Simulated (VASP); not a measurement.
# LiH (Fm-3m) in VASP: relaxation of cell and atoms with PBEsol

Aim: the relaxation of cell and atoms of LiH with PBEsol.

All numbers are computed with VASP 6.6.1; they aren't measurements. Logs are shortened: lines on timing, memory, paths and dates and some standing lists are left out, and cuts for length are marked.

**1. The cell of the first run**

Symmetry: Fm-3m, No. 225, cubic system. The conventional cell has a = 4.074 Å, b = 4.074 Å, c = 4.074 Å, α = 90.00°, β = 90.00°, γ = 90.00°. Li (site symmetry m-3m) has 6 H at 2.04 Å within 2.7 Å. Within 2.7 Å of H (site symmetry m-3m) lie 6 Li at 2.04 Å.

**2. Relaxation of cell and atoms, PBEsol**

Contents of INCAR:

```
SYSTEM = LiH
PREC = Accurate
ENCUT = 750
EDIFF = 1E-7
ISMEAR = 0
SIGMA = 0.02
LREAL = .FALSE.
LASPH = .TRUE.
NELM = 120
ALGO = Normal
ISIF = 3
LWAVE = .FALSE.
LCHARG = .FALSE.
GGA = PS
IBRION = 2
NSW = 100
EDIFFG = -0.005
GGA_COMPAT = .FALSE.
NELMIN = 4
```

Contents of KPOINTS:

```
regular mesh
0
G
  10 10 10
  0 0 0
```

Contents of POSCAR:

```
LiH
1.0
    0.0000000000      2.0367500000      2.0367500000
    2.0367500000      0.0000000000      2.0367500000
    2.0367500000      2.0367500000      0.0000000000
Li H
1 1
Direct
    0.0000000000      0.0000000000      0.0000000000
    0.5000000000      0.5000000000      0.5000000000
```

Potentials or basis: VASP PAW PBE potentials, release 64 (Li_sv, H).

The run is started by

```console
cat potpaw_PBE.64/Li_sv/POTCAR potpaw_PBE.64/H/POTCAR > POTCAR
mpirun -np 1 vasp_std > vasp.out
```

OUTCAR:

```text
SYSTEM = LiH
   PREC = Accurate
   ENCUT = 750
   EDIFF = 1E-7
   ISMEAR = 0
   LREAL = .FALSE.
   LASPH = .TRUE.
   NELM = 120
   ISIF = 3
   GGA = PS
   IBRION = 2
   NSW = 100
   EDIFFG = -0.005
   NELMIN = 4

 ion  position               nearest neighbor table
   1  0.000  0.000  0.000-
   2  0.500  0.500  0.500-

  LATTYP: Found a face centered cubic cell.
 ALAT       =     4.0735000000

  Lattice vectors:

 A1 = (   0.0000000000,   2.0367500000,   2.0367500000)
 A2 = (   2.0367500000,   0.0000000000,   2.0367500000)
 A3 = (   2.0367500000,   2.0367500000,   0.0000000000)

Analysis of symmetry for initial positions (statically):
=====================================================================
 Subroutine PRICEL returns:
 Original cell was already a primitive cell.

 Routine SETGRP: Setting up the symmetry group for a
 face centered cubic supercell.

 Subroutine GETGRP returns: Found 48 space group operations
 (whereof 48 operations were pure point group operations)
 out of a pool of 48 trial point group operations.

The static configuration has the point symmetry O_h .

Analysis of symmetry for dynamics (positions and initial velocities):
=====================================================================
 Subroutine PRICEL returns:
 Original cell was already a primitive cell.

 Routine SETGRP: Setting up the symmetry group for a
 face centered cubic supercell.

 Subroutine GETGRP returns: Found 48 space group operations
 (whereof 48 operations were pure point group operations)
 out of a pool of 48 trial point group operations.

The dynamic configuration has the point symmetry O_h .

 Subroutine INISYM returns: Found 48 space group operations
 (whereof 48 operations are pure point group operations),
 and found     1 'primitive' translations

----------------------------------------------------------------------------------------

                                     Primitive cell

  volume of cell :      16.8983

  direct lattice vectors                    reciprocal lattice vectors
     0.000000000  2.036750000  2.036750000    -0.245489137  0.245489137  0.245489137
     2.036750000  0.000000000  2.036750000     0.245489137 -0.245489137  0.245489137
     2.036750000  2.036750000  0.000000000     0.245489137  0.245489137 -0.245489137

  length of vectors
     2.880399473  2.880399473  2.880399473     0.425199658  0.425199658  0.425199658

  position of ions in fractional coordinates (direct lattice)
     0.000000000  0.000000000  0.000000000
     0.500000000  0.500000000  0.500000000

  ion indices of the primitive-cell ions
   primitive index   ion index
                 1           1
                 2           2

----------------------------------------------------------------------------------------

 KPOINTS: regular mesh

Automatic generation of k-mesh.
 Grid dimensions read from file:
 generate k-points for:   10   10   10

 Generating k-lattice:

  Cartesian coordinates                     Fractional coordinates (reciprocal lattice)
    -0.024548914  0.024548914  0.024548914     0.100000000  0.000000000  0.000000000
     0.024548914 -0.024548914  0.024548914     0.000000000  0.100000000  0.000000000
     0.024548914  0.024548914 -0.024548914     0.000000000  0.000000000  0.100000000

  Length of vectors
     0.042519966  0.042519966  0.042519966

  Shift w.r.t. Gamma in fractional coordinates (k-lattice)
     0.000000000  0.000000000  0.000000000

 Subroutine IBZKPT returns following result:
 ===========================================

 Found     47 irreducible k-points:

 Following reciprocal coordinates:
            Coordinates               Weight
  0.000000  0.000000  0.000000      1.000000
  0.100000  0.000000  0.000000      8.000000
  0.200000  0.000000  0.000000      8.000000
  0.300000  0.000000  0.000000      8.000000
  0.400000  0.000000  0.000000      8.000000
  0.500000  0.000000  0.000000      4.000000
[... 16 lines left out ...]
  0.300000  0.300000  0.000000      6.000000
  0.400000  0.300000  0.000000     24.000000
 [... further k-points ...]
   k-points           NKPTS =     47   k-points in BZ     NKDIM =     47   number of bands    NBANDS=      6
   number of dos      NEDOS =    301   number of ions     NIONS =      2
   total plane-waves  NPLWV =  21952
   dimension x,y,z NGX =    28 NGY =   28 NGZ =   28
   dimension x,y,z NGXF=    56 NGYF=   56 NGZF=   56
   ions per type =               1   1
   NGX,Y,Z   is equivalent  to a cutoff of  16.16, 16.16, 16.16 a.u.
   NGXF,Y,Z  is equivalent  to a cutoff of  32.32, 32.32, 32.32 a.u.
 SYSTEM =  LiH
   PREC   = accura    normal or accurate (medium, high low for compatibility)
   ISTART =      0    job   : 0-new  1-cont  2-samecut
   ICHARG =      2    charge: 1-file 2-atom 10-const
   ISPIN  =      1    spin polarized calculation?
   LNONCOLLINEAR =      F non collinear calculations
   LSORBIT =      F    spin-orbit coupling
   LASPH  =      T    aspherical Exc in radial PAW
   ENCUT  =  750.0 eV  55.12 Ry    7.42 a.u.   6.43  6.43  6.43*2*pi/ulx,y,z
   NELM   =    120;   NELMIN=  4; NELMDL= -5     # of ELM steps
   EDIFF  = 0.1E-06   stopping-criterion for ELM
   LREAL  =      F    real-space projection
   EDIFFG = -.5E-02   stopping-criterion for IOM
   NSW    =    100    number of steps for IOM
   IBRION =      2    ionic relax: 0-MD 1-quasi-New 2-CG
   NFREE  =      1    steps in history (QN), initial steepest desc. (CG)
   ISIF   =      3    stress and relaxation
   ISYM   =      2    0-nonsym 1-usesym 2-fastsym
   POTIM  = 0.5000    time-step for ionic-motion
   TEBEG  =    0.0;   TEEND  =   0.0 temperature during run
   PSTRESS=    0.0 pullay stress
   NELECT =       4.0000    total number of electrons
   NUPDOWN=      -1.0000    fix difference up-down
   EMIN   =  10.00;   EMAX   =-10.00  energy-range for DOS
   EFERMI =   0.00;   METHOD = LEGACY
   ISMEAR =     0;   SIGMA  =   0.02  broadening in eV -4-tet -1-fermi 0-gaus
   EFERMI_NEDOS =   21; number of points for ismear=-14 and -15
   IALGO  =     38    algorithm
   IMIX   =      4    mixing-type and parameters
     AMIX     =   0.40;   BMIX     =  1.00
     AMIX_MAG =   1.60;   BMIX_MAG =  1.00
  volume/ion in A,a.u.               =       8.45        57.02
  Fermi-wavevector in a.u.,A,eV,Ry     =   1.012699  1.913724 13.953585  1.025560
  Thomas-Fermi vector in A             =   2.145824
   LORBIT       =      0    0 simple, 1 ext, 2 COOP (PROOUT), +10 PAW based schemes
   GGA     = PS    functional components
   LHFCALC =     F    Hartree Fock is set to
   AEXX    =    0.0000 exact exchange contribution
   IVDW    =     0    specifies the selected vdW correction
   LEPSILON=     F    determine dielectric tensor
   LRPA    =     F    only Hartree local field effects (RPA)
 conjugate gradient relaxation of ions
 non-spin polarized calculation
 Gauss-broadening in eV      SIGMA  =   0.02
  energy-cutoff  :      750.00
  volume of cell :       16.90
 maximum number of plane-waves:       804
 NGX is ok and might be reduce to    28

--------------------------------------- Ionic step        1  -------------------------------------------

 number of electron       3.9999999 magnetization

 Free energy of the ion-electron system (eV)
  ---------------------------------------------------
  ext. energy  EPLUGINS =         0.00000000
  ---------------------------------------------------
  free energy    TOTEN  =        -6.11312006 eV

  energy without entropy =       -6.11312006  energy(sigma->0) =       -6.11312006

------------------------ aborting loop because EDIFF is reached ----------------------------------------

  FORCE on cell =-STRESS in cart. coord.  units (eV):
  Direction    XX          YY          ZZ          XY          YZ          ZX
  --------------------------------------------------------------------------------------
  -------------------------------------------------------------------------------------
  Total       -0.2520048     -0.2520048     -0.2520048     -0.0000000     -0.0000000      0.0000000
  in kB      -23.8933032    -23.8933032    -23.8933032     -0.0000000     -0.0000000      0.0000000
  external PRESSURE =     -23.8933032 kB  Pullay stress =       0.0000000 kB
[... 93 lines left out ...]
  energy  without entropy=       -6.1220856248  energy(sigma->0) =       -6.12208562

--------------------------------------- Ionic step        4  -------------------------------------------

 number of electron       4.0000002 magnetization

 Free energy of the ion-electron system (eV)
  ---------------------------------------------------
  ext. energy  EPLUGINS =         0.00000000
  ---------------------------------------------------
  free energy    TOTEN  =        -6.12218465 eV

  energy without entropy =       -6.12218465  energy(sigma->0) =       -6.12218465

 E-fermi :   0.4589     XC(G=0):  -8.6863

 val. band max:        0.2614180382   @ k =   0.5000   0.5000   0.0000
 cond. band min:       2.9917887597   @ k =   0.5000   0.5000   0.0000
 fundamental gap:      2.7303707216
 Fermi energy:         0.4589296484

 k-point     1 :       0.0000    0.0000    0.0000
  band No.  band energies     occupation
      1     -43.4095      2.00000
      2      -5.3765      2.00000
      3      16.6491      0.00000
      4      18.2225      0.00000
      5      18.2225      0.00000
      6      18.2225      0.00000

 k-point     2 :       0.1000    0.0000    0.0000
  band No.  band energies     occupation
      1     -43.4043      2.00000
      2      -5.1983      2.00000
      3      15.0223      0.00000
      4      17.2829      0.00000
      5      17.8148      0.00000
      6      17.8148      0.00000
[... 190 lines left out ...]
 k-point    24 :       0.4000    0.3000    0.0000
  band No.  band energies     occupation
      1     -43.3525      2.00000
      2      -2.1934      2.00000
      3       6.8766      0.00000
      4      10.6334      0.00000
      5      11.9968      0.00000
      6      16.4429      0.00000

 [... further k-points ...]

------------------------ aborting loop because EDIFF is reached ----------------------------------------

  FORCE on cell =-STRESS in cart. coord.  units (eV):
  Direction    XX          YY          ZZ          XY          YZ          ZX
  --------------------------------------------------------------------------------------
  -------------------------------------------------------------------------------------
  Total        0.0010150      0.0010150      0.0010150     -0.0000000     -0.0000000      0.0000000
  in kB        0.1033293      0.1033293      0.1033293     -0.0000000     -0.0000000      0.0000000
  external PRESSURE =       0.1033293 kB  Pullay stress =       0.0000000 kB
[... 17 lines left out ...]
  FREE ENERGIE OF THE ION-ELECTRON SYSTEM (eV)
  ---------------------------------------------------
  free  energy   TOTEN  =        -6.1221846540 eV

  energy  without entropy=       -6.1221846540  energy(sigma->0) =       -6.12218465

 reached required accuracy - stopping structural energy minimisation
```

Wall time 50 s (1 thread of Intel Xeon 8259CL, shared host); peak memory 0.15 GiB.

Results:

* Free energy: -6.1222 eV
* Relaxed volume: 7.87 Å³/atom
* Relaxed cell: a = 2.813 Å, b = 2.813 Å, c = 2.813 Å, α = 60.00°, β = 60.00°, γ = 60.00°
* Space group after relaxing (to 0.1 Å): Fm-3m (No. 225)
* Energy gained by relaxing: 4.5 meV/atom
* Ionic steps: 4
* Pressure after relaxing: 0.0 GPa
* Band gap on the k mesh: 2.73 eV

The path:
| step | energy change (eV) | largest force (eV/Å) | pressure (GPa) | volume (Å³) |
| --- | --- | --- | --- | --- |
| 1 | 0.0000 | 0.0000 | -2.39 | 16.90 |
| 2 | -0.0040 | 0.0000 | -1.83 | 16.59 |
| 3 | -0.0090 | 0.0000 | -0.27 | 15.86 |
| 4 | -0.0091 | 0.0000 | 0.01 | 15.74 |

Final structure:
```
Li H
1.0
     0.00000    1.98902    1.98902
     1.98902    0.00000    1.98902
     1.98902    1.98902    0.00000
Li H
1 1
Direct
  0.00000 0.00000 0.00000
  0.50000 0.50000 0.50000
```

Levels at points of the mesh, in eV from the valence-band top:
| k point | band 1 | band 2 | band 3 | band 4 | band 5 |
| --- | --- | --- | --- | --- | --- |
| (0.00, 0.00, 0.00) | -43.67 | -5.64 | 16.39 | 17.96 | 17.96 |
| (0.50, 0.00, 0.00) | -43.62 | -2.77 | 4.74 | 13.77 | 16.50 |
| (0.50, 0.50, 0.00) | -43.60 | 0.00 | 2.73 | 10.73 | 10.73 |

Caveat: the PAW data sets were made with another functional, which shifts forces and pressure a little.
